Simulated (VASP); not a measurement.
# WS (F-43m) in VASP: notebook

The runs below take WS through relaxation of cell and atoms, single point, with PBE+U.

Program: VASP 6.6.1. These are calculated values, not measurements. Logs are shortened: lines on timing, memory, paths and dates and some standing lists are left out, and cuts for length are marked.

## (1) The cell of the first run

It takes space group F-43m (No. 216, cubic). Conventional cell: a = 5.949 Å, b = 5.949 Å, c = 5.949 Å, α = 90.00°, β = 90.00°, γ = 90.00°. W (site symmetry -43m) has 4 S at 2.58 Å within 3.4 Å. Within 3.4 Å of S (site symmetry -43m) lie 4 W at 2.58 Å.

## (2) Relaxation of cell and atoms, PBE+U, collinear spin

The input, INCAR:

```
  PREC = Accurate
  ENCUT = 600
  EDIFF = 1E-7
  ISMEAR = 0
  SIGMA = 0.1
  LREAL = False
  LASPH = True
  NELM = 150
  ALGO = Normal
  ISIF = 3
  LWAVE = False
  LCHARG = False
  ISPIN = 2
  MAGMOM = 1 0
  LORBIT = 11
  LMAXMIX = 4
  LDAU = True
  LDAUTYPE = 2
  LDAUL = 2 -1
  LDAUU = 6.2 0
  LDAUJ = 0 0
  LDAUPRINT = 1
  GGA = PE
  IBRION = 2
  NSW = 80
  EDIFFG = -0.01
```

The input, KPOINTS:

```
regular mesh
0
Gamma
  12 12 12
```

The input, POSCAR:

```
WS
1.0
    0.0000000000      2.9747375280      2.9747375280
    2.9747375280      0.0000000000      2.9747375280
    2.9747375280      2.9747375280      0.0000000000
W S
1 1
Direct
    0.0000000000      0.0000000000      0.0000000000
    0.2500000000      0.2500000000      0.2500000000
```

Potentials or basis: VASP PAW PBE potentials, release 64 (W_sv, S).

Started as:

```bash
$ cat potpaw_PBE.64/W_sv/POTCAR potpaw_PBE.64/S/POTCAR > POTCAR
$ mpirun -np 1 vasp_std > vasp.out
```

OUTCAR:

```text
PREC = Accurate
   ENCUT = 600
   EDIFF = 1E-7
   ISMEAR = 0
   LREAL = False
   LASPH = True
   NELM = 150
   ISIF = 3
   ISPIN = 2
   LORBIT = 11
   GGA = PE
   IBRION = 2
   NSW = 80
   EDIFFG = -0.01

 ion  position               nearest neighbor table
   1  0.000  0.000  0.000-   2 2.58   2 2.58   2 2.58   2 2.58
   2  0.250  0.250  0.250-   1 2.58   1 2.58   1 2.58   1 2.58

  LATTYP: Found a face centered cubic cell.
 ALAT       =     5.9494750560

  Lattice vectors:

 A1 = (   0.0000000000,   2.9747375280,   2.9747375280)
 A2 = (   2.9747375280,   0.0000000000,   2.9747375280)
 A3 = (   2.9747375280,   2.9747375280,   0.0000000000)

Analysis of symmetry for initial positions (statically):
=====================================================================
 Subroutine PRICEL returns:
 Original cell was already a primitive cell.

 Routine SETGRP: Setting up the symmetry group for a
 face centered cubic supercell.

 Subroutine GETGRP returns: Found 24 space group operations
 (whereof 24 operations were pure point group operations)
 out of a pool of 48 trial point group operations.

The static configuration has the point symmetry T_d .

Analysis of symmetry for dynamics (positions and initial velocities):
=====================================================================
 Subroutine PRICEL returns:
 Original cell was already a primitive cell.

 Routine SETGRP: Setting up the symmetry group for a
 face centered cubic supercell.

 Subroutine GETGRP returns: Found 24 space group operations
 (whereof 24 operations were pure point group operations)
 out of a pool of 48 trial point group operations.

The dynamic configuration has the point symmetry T_d .

Analysis of structural, dynamic, and magnetic symmetry:
=====================================================================
 Subroutine PRICEL returns:
 Original cell was already a primitive cell.

 Routine SETGRP: Setting up the symmetry group for a
[... 1048 lines left out ...]
  -------------------------------------------------------------------------------------
  Total       -2.2150147     -2.2150147     -2.2150147     -0.0000000     -0.0000000      0.0000000
  in kB      -67.4079704    -67.4079704    -67.4079704     -0.0000000     -0.0000000      0.0000000
  external PRESSURE =     -67.4079704 kB  Pullay stress =       0.0000000 kB
[... 968 lines left out ...]
  FREE ENERGIE OF THE ION-ELECTRON SYSTEM (eV)
  ---------------------------------------------------
  free  energy   TOTEN  =        -4.5029454855 eV

  energy  without entropy=       -4.4972483499  energy(sigma->0) =       -4.50009692

[... ionic steps 4 to 11 ...]

--------------------------------------- Ionic step       12  -------------------------------------------

 number of electron      19.9999999 magnetization      -1.6002990

------------------------ aborting loop because EDIFF is reached ----------------------------------------
[... 61 lines left out ...]
  FREE ENERGIE OF THE ION-ELECTRON SYSTEM (eV)
  ---------------------------------------------------
  free  energy   TOTEN  =        -9.9019322742 eV

  energy  without entropy=       -9.8939032711  energy(sigma->0) =       -9.89791777

atom =   1  type =  1  l = 2

 onsite density matrix

spin component  1

  0.2563 -0.0000 -0.0000 -0.0000  0.0000
 -0.0000  0.2563 -0.0000 -0.0000 -0.0000
 -0.0000 -0.0000  0.1029 -0.0000  0.0000
 -0.0000 -0.0000 -0.0000  0.2563  0.0000
  0.0000 -0.0000  0.0000  0.0000  0.1029

spin component  2

  0.3000 -0.0000 -0.0000 -0.0000  0.0000
 -0.0000  0.3000 -0.0000 -0.0000 -0.0000
 -0.0000 -0.0000  0.7358 -0.0000  0.0000
 -0.0000 -0.0000 -0.0000  0.3000  0.0000
  0.0000 -0.0000  0.0000  0.0000  0.7358

 occupancies and eigenvectors

  o =  0.1029  v =  0.0000  0.0000  0.6130  0.0000 -0.7901  0.0000  0.0000  0.0000  0.0000  0.0000      0.0000  0.0000  0.0000  0.0000  0.0000  0.0000  0.0000  0.0000  0.0000  0.0000
  o =  0.1029  v =  0.0000 -0.0000 -0.7901 -0.0000 -0.6130  0.0000  0.0000  0.0000  0.0000  0.0000      0.0000  0.0000  0.0000  0.0000  0.0000  0.0000  0.0000  0.0000  0.0000  0.0000
  o =  0.2563  v =  1.0000  0.0000  0.0000  0.0000  0.0000  0.0000  0.0000  0.0000  0.0000  0.0000      0.0000  0.0000  0.0000  0.0000  0.0000  0.0000  0.0000  0.0000  0.0000  0.0000
  o =  0.2563  v =  0.0000 -0.5101 -0.0000 -0.8601 -0.0000  0.0000  0.0000  0.0000  0.0000  0.0000      0.0000  0.0000  0.0000  0.0000  0.0000  0.0000  0.0000  0.0000  0.0000  0.0000
  o =  0.2563  v =  0.0000 -0.8601 -0.0000  0.5101  0.0000  0.0000  0.0000  0.0000  0.0000  0.0000      0.0000  0.0000  0.0000  0.0000  0.0000  0.0000  0.0000  0.0000  0.0000  0.0000
  o =  0.3000  v =  0.0000  0.0000  0.0000  0.0000  0.0000  0.0000 -0.7957  0.0000 -0.6057  0.0000      0.0000  0.0000  0.0000  0.0000  0.0000  0.0000  0.0000  0.0000  0.0000  0.0000
  o =  0.3000  v =  0.0000  0.0000  0.0000  0.0000  0.0000  0.0000 -0.6057 -0.0000  0.7957  0.0000      0.0000  0.0000  0.0000  0.0000  0.0000  0.0000  0.0000  0.0000  0.0000  0.0000
  o =  0.3000  v =  0.0000  0.0000  0.0000  0.0000  0.0000  1.0000  0.0000  0.0000  0.0000  0.0000      0.0000  0.0000  0.0000  0.0000  0.0000  0.0000  0.0000  0.0000  0.0000  0.0000
  o =  0.7358  v =  0.0000  0.0000  0.0000  0.0000  0.0000  0.0000 -0.0000 -0.9999 -0.0000  0.0164      0.0000  0.0000  0.0000  0.0000  0.0000  0.0000  0.0000  0.0000  0.0000  0.0000
  o =  0.7358  v =  0.0000  0.0000  0.0000  0.0000  0.0000  0.0000 -0.0000 -0.0164  0.0000 -0.9999      0.0000  0.0000  0.0000  0.0000  0.0000  0.0000  0.0000  0.0000  0.0000  0.0000

--------------------------------------- Ionic step       14  -------------------------------------------

 number of electron      19.9999999 magnetization      -1.6000519

 Free energy of the ion-electron system (eV)
  ---------------------------------------------------
  ext. energy  EPLUGINS =         0.00000000
  ---------------------------------------------------
  free energy    TOTEN  =        -9.90194611 eV

  energy without entropy =       -9.89392336  energy(sigma->0) =       -9.89793473

 E-fermi :   7.6412     XC(G=0): -10.5958

 val. band max:        7.6376067277   @ k =  -0.3333   0.3333   0.0833
 cond. band min:       7.6523195465   @ k =   0.5000   0.3333   0.0833
 fundamental gap:      0.0147128189
 Fermi energy:         7.6412243068
[... 899 lines left out ...]
  FREE ENERGIE OF THE ION-ELECTRON SYSTEM (eV)
  ---------------------------------------------------
  free  energy   TOTEN  =        -9.9019461077 eV

  energy  without entropy=       -9.8939233597  energy(sigma->0) =       -9.89793473

 reached required accuracy - stopping structural energy minimisation

 total charge

# of ion       s       p       d       tot
------------------------------------------
    1        2.326   6.200   3.301  11.827
    2        1.301   2.441   0.000   3.742
--------------------------------------------------
tot          3.627   8.641   3.301  15.569

 magnetization (x)

# of ion       s       p       d       tot
------------------------------------------
    1       -0.044  -0.020  -1.383  -1.447
    2        0.008   0.049   0.000   0.057
--------------------------------------------------
tot         -0.036   0.029  -1.383  -1.390
```

OSZICAR:

```text
N       E                     dE             d eps       ncg     rms          rms(c)
DAV:   1     0.150748060038E+03    0.15075E+03   -0.10617E+04  4320   0.139E+03
DAV:   2    -0.263497242034E+01   -0.15338E+03   -0.15059E+03  5265   0.347E+02
DAV:   3    -0.913460319830E+01   -0.64996E+01   -0.64029E+01  5762   0.651E+01
[... 273 lines left out ...]
DAV:   3    -0.990194515906E+01    0.43407E-05   -0.16907E-05  5118   0.325E-02    0.857E-03
DAV:   4    -0.990194540518E+01   -0.24612E-06   -0.10818E-06  4845   0.890E-03    0.675E-03
DAV:   5    -0.990194570942E+01   -0.30424E-06   -0.14805E-07  3624   0.364E-03    0.410E-03
DAV:   6    -0.990194601431E+01   -0.30489E-06   -0.66255E-08  2370   0.247E-03    0.163E-03
DAV:   7    -0.990194610774E+01   -0.93431E-07   -0.16299E-08  2160   0.132E-03
  14 F= -.99019461E+01 E0= -.98979347E+01  d E =-.339926E-04  mag=    -1.6001
```

Wall time 45 min (1 thread of Intel Xeon Platinum 8488C (Sapphire Rapids), shared host); peak memory 0.36 GiB.

What came out:

* Free energy: -9.9019 eV
* Relaxed volume: 20.98 Å³/atom
* Relaxed cell: a = 3.901 Å, b = 3.901 Å, c = 3.901 Å, α = 60.00°, β = 60.00°, γ = 60.00°
* Space group after relaxing (to 0.1 Å): F-43m (No. 216)
* Pressure after relaxing: -0.1 GPa
* Net moment: -1.60 μB per cell
* Site moments: W -1.45; S +0.06 μB
* Valence electrons inside the program's atomic spheres: W 11.83; S 3.74

Final structure:
```
W S
1.0
     0.00000    2.75816    2.75816
     2.75816    0.00000    2.75816
     2.75816    2.75816    0.00000
W S
1 1
Direct
  0.00000 0.00000 0.00000
  0.25000 0.25000 0.25000
```

Eigenvalues of the final occupation matrices:
| site | spin | trace | eigenvalues |
| --- | --- | --- | --- |
| site 1 d | 1 | 0.97 | 0.10 0.10 0.26 0.26 0.26 |
| site 1 d | 2 | 2.37 | 0.30 0.30 0.30 0.74 0.74 |

Caveat: the volume moved by over 15 % at a fixed basis, so the end points are rough; spin-orbit coupling is left out, which moves the levels of the heavy elements.

## (3) Single point, PBE+U, collinear spin

The input, INCAR:

```
SYSTEM = WS
ALGO = Normal
EDIFF = 1E-6
ENCUT = 520
GGA = PE
ISIF = 2
ISMEAR = 0
ISPIN = 2
LASPH = .TRUE.
LCHARG = .TRUE.
LDAU = .TRUE.
LDAUJ = 0 0
LDAUL = 2 -1
LDAUPRINT = 1
LDAUTYPE = 2
LDAUU = 6.2 0
LELF = .TRUE.
LMAXMIX = 4
LORBIT = 11
LREAL = .FALSE.
LVHAR = .TRUE.
LWAVE = .FALSE.
MAGMOM = 1 -1 0 0
NBANDS = 32
NELM = 150
PREC = Accurate
SIGMA = 0.1
```

The input, KPOINTS:

```
k-points
0
G
  12 12 6
  0 0 0
```

The input, POSCAR:

```
WS
1.0
    0.0000000000      2.9747375280      2.9747375280
    5.9494750560      2.9747375280      2.9747375280
    5.9494750560      5.9494750560      0.0000000000
W S
2 2
Direct
    1.0000000000      0.0000000000      0.0000000000
    1.0000000000      0.0000000000      0.5000000000
    0.2500000000      0.2500000000      0.0000000000
    0.2500000000      0.2500000000      0.5000000000
```

Potentials or basis: VASP PAW PBE potentials, release 64 (W_sv, S).

Started as:

```bash
$ cat potpaw_PBE.64/W_sv/POTCAR potpaw_PBE.64/S/POTCAR > POTCAR
$ mpirun -np 1 vasp_std > vasp.out
```

Wall time 22 min (1 thread of Oxide Virtual Turin-like, shared host); peak memory 0.69 GiB.

Results (log left out):

```
Free energy                                           : -19.8274 eV
Pressure                                              : -7.0 GPa
Band gap on the k mesh                                : zero (filled and empty bands overlap)
Net moment                                            : 0.00 μB per cell
Site moments                                          : W +2.81, -2.81; S +0.00 μB
Valence electrons inside the program's atomic spheres : W 11.68; S 3.69
```

Stress tensor (GPa, compression positive):
```
-6.27  0.00  0.00
 0.00 -7.34  0.00
 0.00  0.00 -7.34
```

Levels at points of the mesh, in eV from the Fermi level:
Spin up:
```tsv
k point	band 18	band 19	band 20	band 21	band 22	band 23
(0.00, 0.00, 0.00)	-2.81	-1.50	-0.62	0.89	0.89	1.58
(0.50, 0.00, 0.00)	-2.21	-0.72	-0.48	0.80	1.41	2.36
(0.50, 0.50, 0.00)	-2.33	-1.49	-1.49	-1.25	1.41	1.74
(0.00, 0.00, 0.50)	-2.34	-1.17	-0.44	0.18	2.33	2.47
(0.50, 0.00, 0.50)	-1.83	-1.72	-1.55	-1.55	2.19	2.19
(0.00, 0.50, 0.50)	-2.80	-0.99	1.26	1.26	1.61	1.70
```
Spin down:
```
           k point  band 17  band 18  band 19  band 20  band 21  band 22  band 23  band 24
(0.00, 0.00, 0.00)    -2.94    -2.81    -1.50    -0.62     0.89     0.89     1.58     2.89
(0.50, 0.00, 0.00)    -2.81    -2.21    -0.72    -0.48     0.80     1.41     2.36     2.53
(0.50, 0.50, 0.00)    -2.71    -2.33    -1.49    -1.49    -1.25     1.41     1.74     1.74
(0.00, 0.00, 0.50)    -2.78    -2.34    -1.17    -0.44     0.18     2.33     2.47     2.71
(0.50, 0.00, 0.50)    -2.70    -1.83    -1.72    -1.55    -1.55     2.19     2.19     3.08
(0.00, 0.50, 0.50)    -3.16    -2.80    -0.99     1.26     1.26     1.61     1.70     2.53
```

Eigenvalues of the final occupation matrices:
```
    site  spin  trace               eigenvalues
site 1 d     1   3.04  0.40 0.40 0.69 0.77 0.78
site 1 d     2   0.29  0.02 0.02 0.08 0.08 0.09
site 2 d     1   0.29  0.02 0.02 0.08 0.08 0.09
site 2 d     2   3.04  0.40 0.40 0.69 0.77 0.78
```

Caveat: the cell stands under tension; spin-orbit coupling is left out, which moves the levels of the heavy elements.

## (4) Single point, PBE+U, collinear spin

The input, INCAR:

```
PREC = Accurate ; ENCUT = 520
EDIFF = 1E-7 ; ISMEAR = 0
SIGMA = 0.1 ; LREAL = F
LASPH = T ; NELM = 150
ALGO = Normal ; ISIF = 2
LWAVE = F ; LCHARG = F
ISPIN = 2 ; MAGMOM = 1 -1 0 0
LORBIT = 11 ; LMAXMIX = 4
LDAU = T ; LDAUTYPE = 2
LDAUL = 2 -1 ; LDAUU = 6.2 0
LDAUJ = 0 0 ; LDAUPRINT = 1
GGA = PE ; NBANDS = 32
```

The input, KPOINTS:

```
regular mesh
0
Gamma
  12 12 6
```

The input, POSCAR:

```
WS
1.0
    0.0000000000      3.0138833004      3.0138833004
    6.0277666007      3.0138833004      3.0138833004
    6.0277666007      6.0277666007      0.0000000000
W S
2 2
Direct
    1.0000000000      0.0000000000      0.0000000000
    1.0000000000      0.0000000000      0.5000000000
    0.2500000000      0.2500000000      0.0000000000
    0.2500000000      0.2500000000      0.5000000000
```

Started as:

```bash
$ cat potpaw_PBE.64/W_sv/POTCAR potpaw_PBE.64/S/POTCAR > POTCAR
$ mpirun -np 1 vasp_std > vasp.out
```

It took 25 min on 1 thread of Oxide Virtual Turin-like, shared host; peak memory 0.71 GiB.

It converged, with:

```
Free energy                                           : -19.6292 eV
Pressure                                              : -8.1 GPa
Band gap on the k mesh                                : zero (filled and empty bands overlap)
Net moment                                            : 0.00 μB per cell
Site moments                                          : W +2.87, -2.87; S +0.00 μB
Valence electrons inside the program's atomic spheres : W 11.65; S 3.67
```

Stress tensor (GPa, compression positive):
```
-7.24  0.00  0.00
 0.00 -8.60  0.00
 0.00  0.00 -8.60
```

Levels at points of the mesh, in eV from the Fermi level:
Spin up:
```csv
k point,band 16,band 17,band 18,band 19,band 20,band 21,band 22,band 23,band 24,band 25
"(0.00, 0.00, 0.00)",-4.03,-2.89,-2.75,-1.39,-0.65,0.89,0.89,1.70,2.79,3.32
"(0.50, 0.00, 0.00)",-4.16,-2.78,-2.17,-0.74,-0.42,0.79,1.37,2.34,2.65,2.70
"(0.50, 0.50, 0.00)",-3.97,-2.68,-2.28,-1.35,-1.35,-1.28,1.49,1.83,1.83,2.96
"(0.00, 0.00, 0.50)",-4.46,-2.75,-2.27,-1.17,-0.39,0.24,2.35,2.44,2.74,2.93
"(0.50, 0.00, 0.50)",-4.07,-2.68,-1.82,-1.70,-1.41,-1.41,2.27,2.27,3.17,3.30
"(0.00, 0.50, 0.50)",-4.11,-3.07,-2.74,-0.97,1.21,1.21,1.51,1.64,2.59,2.92
```
Spin down:
| k point | band 17 | band 18 | band 19 | band 20 | band 21 | band 22 | band 23 | band 24 |
| --- | --- | --- | --- | --- | --- | --- | --- | --- |
| (0.00, 0.00, 0.00) | -2.89 | -2.75 | -1.39 | -0.65 | 0.89 | 0.89 | 1.70 | 2.79 |
| (0.50, 0.00, 0.00) | -2.78 | -2.17 | -0.74 | -0.42 | 0.79 | 1.37 | 2.34 | 2.65 |
| (0.50, 0.50, 0.00) | -2.68 | -2.28 | -1.35 | -1.35 | -1.28 | 1.49 | 1.83 | 1.83 |
| (0.00, 0.00, 0.50) | -2.75 | -2.27 | -1.17 | -0.39 | 0.24 | 2.35 | 2.44 | 2.74 |
| (0.50, 0.00, 0.50) | -2.68 | -1.82 | -1.70 | -1.41 | -1.41 | 2.27 | 2.27 | 3.17 |
| (0.00, 0.50, 0.50) | -3.07 | -2.74 | -0.97 | 1.21 | 1.21 | 1.51 | 1.64 | 2.59 |

Eigenvalues of the final occupation matrices:
```tsv
site	spin	trace	eigenvalues
site 1 d	1	3.06	0.40 0.40 0.70 0.78 0.78
site 1 d	2	0.26	0.02 0.02 0.07 0.07 0.08
site 2 d	1	0.26	0.02 0.02 0.07 0.07 0.08
site 2 d	2	3.06	0.40 0.40 0.70 0.78 0.78
```

Caveat: the cell stands under tension; spin-orbit coupling is left out, which moves the levels of the heavy elements.

## (5) Overview

| task | cell | k mesh | cutoff (eV) | gap on the mesh (eV) | pressure (GPa) | moment (μB) |
| --- | --- | --- | --- | --- | --- | --- |
| relaxation of cell and atoms | relaxed from a = 4.207 Å, angles 60.0°, 2 atoms, atomic positions A | 12 × 12 × 12 | 600 | none | -0.1 | 1.60 |
| single point | a = 4.207, b = 7.287, c = 8.414 Å, angles 30.0, 60.0, 54.7°, 4 atoms, atomic positions B | 12 × 12 × 6 | 520 | none | -7.0 | 0.00 |
| single point | a = 4.262, b = 7.382, c = 8.525 Å, angles 30.0, 60.0, 54.7°, 4 atoms, atomic positions B | 12 × 12 × 6 | 520 | none | -8.1 | 0.00 |

Alike in all rows: level PBE+U; potentials or basis VASP PAW PBE potentials, release 64 (W_sv, S); spin collinear; W d U = 6.2 eV; smearing gaussian 0.1 eV.

Caveats: spin-orbit coupling is left out, which moves the levels of the heavy elements; the cell stands under tension (at least some runs); the volume moved by over 15 % at a fixed basis, so the end points are rough (at least some runs).

Absolute energies hang on the potentials; compare differences alone.

The gap in the log of VASP goes by the Fermi energy; the results here count the filled bands.